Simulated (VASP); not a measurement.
# SrSi2Pd2 in VASP: single point with r2SCAN

Aim: the single point of SrSi2Pd2 with r2SCAN.

Program: VASP 6.6.1. These are calculated values, not measurements. Logs are shortened: lines on timing, memory, paths and dates and some standing lists are left out, and cuts for length are marked.

## Step 1: The cell of the first run

The cell holds a disordered packing, 5 atoms: a = 5.030 Å, b = 6.033 Å, c = 3.453 Å, α = 105.30°, β = 80.72°, γ = 83.57°.

## Step 2: Single point, r2SCAN

Contents of POSCAR:

```
SrSi2Pd2
1.0
    4.9976810000      0.3535860000      0.4405580000
    0.3500050000      5.9363270000     -1.0196020000
    0.2835800000     -0.3547750000      3.4228670000
Si Sr Pd
2 1 2
Direct
    0.6694950000      0.9662900000      0.6124750000
    0.0724510000      0.5196250000      0.7907980000
    0.1198850000      0.1123640000      0.0560340000
    0.6241350000      0.4135140000      0.6243650000
    0.3370830000      0.7020850000      0.3177420000
```

Contents of INCAR.step1:

```
SYSTEM = SrSi2Pd2
ALGO     = Normal         ! electronic algorithm
EDIFF    = 1E-4           ! SCF threshold, eV
ENCUT    = 520            ! plane-wave cutoff, eV
GGA      = PE             ! functional
ISMEAR   = -1             ! smearing method
LASPH    = .True.         ! aspherical terms in the spheres
LCHARG   = .False.        ! write CHGCAR
LREAL    = .False.        ! projectors in reciprocal space
LWAVE    = .True.         ! write WAVECAR
NBANDS   = 27             ! bands
NELM     = 80             ! most SCF steps
PREC     = Accurate       ! precision mode
SIGMA    = 0.091          ! smearing width, eV
```

Contents of INCAR.step2:

```
SYSTEM = SrSi2Pd2
ALGO     = Normal         ! electronic algorithm
EDIFF    = 1E-6           ! SCF threshold, eV
ENCUT    = 520            ! plane-wave cutoff, eV
ISIF     = 2              ! what is computed and relaxed
ISMEAR   = -1             ! smearing method
ISTART   = 1            
LASPH    = .True.         ! aspherical terms in the spheres
LCHARG   = .True.         ! write CHGCAR
LELF     = .True.         ! ELF
LMIXTAU  = .True.       
LREAL    = .False.        ! projectors in reciprocal space
LVHAR    = .True.       
LWAVE    = .False.        ! write WAVECAR
METAGGA  = R2SCAN         ! meta-GGA
NBANDS   = 27             ! bands
NELM     = 80             ! most SCF steps
PREC     = Accurate       ! precision mode
SIGMA    = 0.091          ! smearing width, eV
```

Contents of KPOINTS:

```
Automatic mesh
0
Gamma
  4 3 6
  0.5 0 0.5
```

Potentials or basis: VASP PAW PBE potentials, release 64 (Si, Sr_sv, Pd).

Launch:

```bash
$ cat potpaw_PBE.64/Si/POTCAR potpaw_PBE.64/Sr_sv/POTCAR potpaw_PBE.64/Pd/POTCAR > POTCAR
$ cp INCAR.step1 INCAR
$ mpirun -np 1 vasp_std > vasp.out
$ cp INCAR.step2 INCAR
$ mpirun -np 1 vasp_std > vasp.out
```

OUTCAR:

```text
SYSTEM = SrSi2Pd2
   EDIFF = 1E-6
   ENCUT = 520
   ISIF = 2
   ISMEAR = -1
   ISTART = 1
   LASPH = .True.
   LREAL = .False.
   METAGGA = R2SCAN
   NELM = 80
   PREC = Accurate

 ion  position               nearest neighbor table
   1  0.669  0.966  0.612-   5 2.58   4 2.67   3 2.85   3 3.02   3 3.09   3 3.76
   2  0.072  0.520  0.791-   5 2.50   5 2.52   4 2.52   4 2.71   3 2.84   3 2.99   3 3.50
   3  0.120  0.112  0.056-   2 2.84   1 2.85   4 2.98   2 2.99   5 3.00   5 3.01   1 3.02   1 3.09
                             2 3.50   4 3.63   4 3.65   5 3.76   1 3.76   4 3.79
   4  0.624  0.414  0.624-   2 2.52   5 2.64   1 2.67   5 2.67   2 2.71   3 2.98   3 3.63   3 3.65
                             3 3.79
   5  0.337  0.702  0.318-   2 2.50   2 2.52   1 2.58   4 2.64   4 2.67   3 3.00   3 3.01   3 3.76

  LATTYP: Found a triclinic cell.
 ALAT       =     3.4528685780
 B/A-ratio  =     1.6285154801
 C/A-ratio  =     1.7695131947
 COS(alpha) =     0.0065997127
 COS(beta)  =     0.3045757214
 COS(gamma) =     0.4698544698

  Lattice vectors:

 A1 = (  -0.2835800000,   0.3547750000,  -3.4228670000)
 A2 = (   4.7141010000,   0.7083610000,  -2.9823090000)
 A3 = (  -0.6335850000,  -5.5815520000,  -2.4032650000)

Analysis of symmetry for initial positions (statically):
=====================================================================
 Subroutine PRICEL returns:
 Original cell was already a primitive cell.

 Routine SETGRP: Setting up the symmetry group for a
 triclinic supercell.

 Subroutine GETGRP returns: Found  1 space group operations
 (whereof  1 operations were pure point group operations)
 out of a pool of  2 trial point group operations.

The static configuration has the point symmetry C_1 .

Analysis of symmetry for dynamics (positions and initial velocities):
=====================================================================
 Subroutine PRICEL returns:
 Original cell was already a primitive cell.

 Routine SETGRP: Setting up the symmetry group for a
 triclinic supercell.

 Subroutine GETGRP returns: Found  1 space group operations
 (whereof  1 operations were pure point group operations)
 out of a pool of  2 trial point group operations.

The dynamic configuration has the point symmetry C_1 .

 Subroutine INISYM returns: Found  1 space group operations
 (whereof  1 operations are pure point group operations),
 and found     1 'primitive' translations

----------------------------------------------------------------------------------------

[... 101 lines left out ...]
   NSW    =      0    number of steps for IOM
   IBRION =     -1    ionic relax: 0-MD 1-quasi-New 2-CG
   NFREE  =      0    steps in history (QN), initial steepest desc. (CG)
   ISIF   =      2    stress and relaxation
   ISYM   =      2    0-nonsym 1-usesym 2-fastsym
   POTIM  = 0.5000    time-step for ionic-motion
   TEBEG  =    0.0;   TEEND  =   0.0 temperature during run
   PSTRESS=    0.0 pullay stress
   NELECT =      38.0000    total number of electrons
   NUPDOWN=      -1.0000    fix difference up-down
   EMIN   =  10.00;   EMAX   =-10.00  energy-range for DOS
   EFERMI =   0.00;   METHOD = LEGACY
   ISMEAR =    -1;   SIGMA  =   0.09  broadening in eV -4-tet -1-fermi 0-gaus
   EFERMI_NEDOS =   21; number of points for ismear=-14 and -15
   IALGO  =     38    algorithm
   IMIX   =      4    mixing-type and parameters
     AMIX     =   0.40;   BMIX     =  1.00
     AMIX_MAG =   1.60;   BMIX_MAG =  1.00
  volume/ion in A,a.u.               =      19.68       132.83
  Fermi-wavevector in a.u.,A,eV,Ry     =   1.192091  2.252726 19.334985  1.421081
  Thomas-Fermi vector in A             =   2.328137
   LORBIT       =      0    0 simple, 1 ext, 2 COOP (PROOUT), +10 PAW based schemes
   METAGGA = R2SCAN    functional components
   LHFCALC =     F    Hartree Fock is set to
   AEXX    =    0.0000 exact exchange contribution
   IVDW    =     0    specifies the selected vdW correction
   LEPSILON=     F    determine dielectric tensor
   LRPA    =     F    only Hartree local field effects (RPA)
 non-spin polarized calculation
  energy-cutoff  :      520.00
  volume of cell :       98.42
 maximum number of plane-waves:      2668
 NGX is ok and might be reduce to    40

 number of electron      38.0000007 magnetization

 Free energy of the ion-electron system (eV)
  ---------------------------------------------------
  ext. energy  EPLUGINS =         0.00000000
  ---------------------------------------------------
  free energy    TOTEN  =       -78.59427057 eV

  energy without entropy =      -78.51760356  energy(sigma->0) =      -78.55593707

 E-fermi :   6.4575     XC(G=0): -11.3827

 val. band max:        6.4440505322   @ k =   0.1250  -0.0000   0.4167
 cond. band min:       6.4607469567   @ k =  -0.3750  -0.3333   0.4167
 fundamental gap:      0.0166964245
 Fermi energy:         6.4574808646

 k-point     1 :       0.1250   -0.0000    0.0833
  band No.  band energies     occupation
      1     -29.5703      2.00000
      2     -11.2303      2.00000
      3     -11.1720      2.00000
      4     -10.8740      2.00000
      5      -3.3113      2.00000
      6      -1.2741      2.00000
[... 709 lines left out ...]
     26      12.0069      0.00000
     27      12.7276      0.00000

 [... further k-points ...]

------------------------ aborting loop because EDIFF is reached ----------------------------------------

  FORCE on cell =-STRESS in cart. coord.  units (eV):
  Direction    XX          YY          ZZ          XY          YZ          ZX
  --------------------------------------------------------------------------------------
  -------------------------------------------------------------------------------------
  Total       -1.8869661      0.5202718      3.2869966     -2.9993275      0.7953644     -3.2107975
  in kB      -30.7181444      8.4695655     53.5094072    -48.8264066     12.9478311    -52.2689528
  external PRESSURE =      10.4202761 kB  Pullay stress =       0.0000000 kB

 VOLUME and BASIS-vectors are now :
 -----------------------------------------------------------------------------
  energy-cutoff  :      520.00
  volume of cell :       98.42
      direct lattice vectors                 reciprocal lattice vectors
     4.997681000  0.353586000  0.440558000     0.202780904 -0.015110464 -0.018366306
     0.350005000  5.936327000 -1.019602000    -0.013885271  0.172542237  0.019034119
     0.283580000 -0.354775000  3.422867000    -0.030236115  0.053341671  0.300186554

 POSITION                                       TOTAL-FORCE (eV/Angst)
 -----------------------------------------------------------------------------------
      3.85781      5.75565      1.40614         0.174567     -0.777805     -1.026023
      0.76821      2.82973      2.20890         0.320473      2.224505     -0.501927
      0.65437      0.68954      0.13005        -0.032196     -0.274867      0.548255
      3.44102      2.45393      1.99047         0.435999     -1.110614      0.643343
      2.02047      4.17427      0.52025        -0.898843     -0.061219      0.336352
 -----------------------------------------------------------------------------------
    total drift:                               -0.000354     -0.000019      0.000477

  FREE ENERGIE OF THE ION-ELECTRON SYSTEM (eV)
  ---------------------------------------------------
  free  energy   TOTEN  =       -78.5942705706 eV

  energy  without entropy=      -78.5176035612  energy(sigma->0) =      -78.55593707
```

OUTCAR.step1:

```text
SYSTEM = SrSi2Pd2
   EDIFF = 1E-4
   ENCUT = 520
   GGA = PE
   ISMEAR = -1
   LASPH = .True.
   LREAL = .False.
   NELM = 80
[... 957 lines left out ...]
      0.65437      0.68954      0.13005        -0.008168     -0.216844      0.503304
      3.44102      2.45393      1.99047         0.459687     -1.121333      0.529421
      2.02047      4.17427      0.52025        -0.856279      0.046813      0.301257
 -----------------------------------------------------------------------------------
    total drift:                                0.000642     -0.000197      0.002100

  FREE ENERGIE OF THE ION-ELECTRON SYSTEM (eV)
  ---------------------------------------------------
  free  energy   TOTEN  =       -23.1401976100 eV

  energy  without entropy=      -23.0590272319  energy(sigma->0) =      -23.09961242
```

Wall time 4.5 min (1 thread of Intel Xeon Platinum 8259CL at 2.50GHz (Skylake/Cascade Lake), shared host); peak memory 0.29 GiB.

What came out:

* Free energy: -78.5943 eV
* Pressure: 1.0 GPa
* Largest force: 2.303 eV/Å
* Band gap on the k mesh: zero (bands 19 and 20 overlap by 1.24 eV)

Forces in eV/Å, atoms in the order of the input:
```
Si   0.175 -0.778 -1.026
Si   0.320  2.225 -0.502
Sr  -0.032 -0.275  0.548
Pd   0.436 -1.111  0.643
Pd  -0.899 -0.061  0.336
```

Caveat: the k points lie up to 0.36 Å⁻¹ apart, too coarse for converged energies and pressures of a metal; the PAW data sets were made with another functional, which shifts forces and pressure a little.
